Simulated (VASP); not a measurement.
SmNb: single point with PBE

Crystal: SmNb.

```
CELL_PARAMETERS angstrom
3.58203 0.00000 0.00000
0.00000 3.58203 0.00000
0.00000 0.00000 8.74805
ATOMIC_POSITIONS crystal
Sm 0.50000 0.00000 0.80654
Sm 0.00000 0.50000 0.19346
Nb 0.50000 0.00000 0.42737
Nb 0.00000 0.50000 0.57263
```

| Quantity | Value |
| --- | --- |
| Program | VASP 6.6.1 |
| Task | single point |
| Functional | PBE |
| Potentials or basis | VASP PAW PBE potentials, release 64 (Sm_3, Nb_sv), 4f in core |
| Cutoff | 500 eV |
| k mesh | 10 × 10 × 6 |
| Occupations | gaussian, width 0.1 eV |
| Spin | no spin polarisation |

```yaml
Pressure: -3.2 GPa
Largest_force: 0.026 eV/Å
Band_gap_on_the_k_mesh: zero (bands 24 and 25 overlap by 0.97 eV)
```

Forces in eV/Å, atoms in the order of the input:
```
Sm   0.000  0.000  0.018
Sm   0.000  0.000 -0.018
Nb   0.000  0.000  0.026
Nb   0.000  0.000 -0.026
```

Levels at points of the mesh, in eV from the Fermi level:
```tsv
k point	band 21	band 22	band 23	band 24	band 25	band 26	band 27	band 28
(0.00, 0.00, 0.00)	-2.10	-0.49	-0.23	0.15	0.44	0.72	0.72	0.80
(0.50, 0.00, 0.00)	-1.08	-1.08	-0.15	-0.15	0.07	0.07	1.75	1.75
(0.50, 0.50, 0.00)	-0.93	-0.93	-0.69	-0.69	-0.15	-0.15	2.24	2.24
(0.00, 0.00, 0.50)	-1.90	-0.75	-0.23	0.57	0.62	0.69	0.69	0.73
(0.50, 0.00, 0.50)	-1.06	-1.06	-0.23	-0.23	0.35	0.35	1.47	1.47
(0.50, 0.50, 0.50)	-1.34	-1.34	-0.50	-0.50	0.50	0.50	1.52	1.52
```

Run time: 120 s on 1 thread of Intel(R) Xeon(R) 6975P-C (Granite Rapids), on a shared host, peak memory 0.38 GiB.

Caveat: the cell stands under tension; spin-orbit coupling is left out, which moves the levels of the heavy elements; the 4f electrons are frozen in the core, so they carry no moment and show no levels. Spin polarisation is off, so any magnetic state and its effect on volume and gap are missing.
